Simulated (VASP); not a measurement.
AcSb:

```
Ac Sb
1.0
     4.03178    0.00000    0.00000
     0.00000    4.03178    0.00000
     0.00000    0.00000    4.03178
Ac Sb
1 1
Cartesian
  0.0000 0.0000 0.0000
  2.0159 2.0159 2.0159
```

Base run:

- Program: VASP 6.6.1
- Functional: PBE
- Potentials or basis: VASP PAW PBE potentials, release 64 (Ac, Sb)
- Cutoff: 500 eV
- k mesh: 8 × 8 × 8
- Occupations: gaussian, width 0.05 eV
- Spin: no spin polarisation

Its results: band gap on the k mesh zero (bands 8 and 9 overlap by 0.57 eV); pressure 2.7 GPa.

**Question.** The run is repeated on the same cell with these changes: functional from PBE to PBEsol. What comes out?

**Answer.** Band gap on the k mesh zero (bands 8 and 9 overlap by 0.58 eV); pressure 0.1 GPa.

PBEsol binds more tightly than PBE, so the same cell stands under less pressure.

Caveats: spin-orbit coupling is left out, which moves the levels of the heavy elements; the PAW data sets were made with another functional, which shifts forces and pressure a little (at least some runs).

Wall times with 2 atoms in the input: PBEsol single point, 14 s; PBE single point, 17 s. They ran on one MPI rank of Intel Xeon Platinum 8559C (Emerald Rapids). Launch command: `mpirun -np 1 vasp_std > vasp.out`. This isn't a like-for-like benchmark. The hosts were shared with other jobs, which can slow a run.
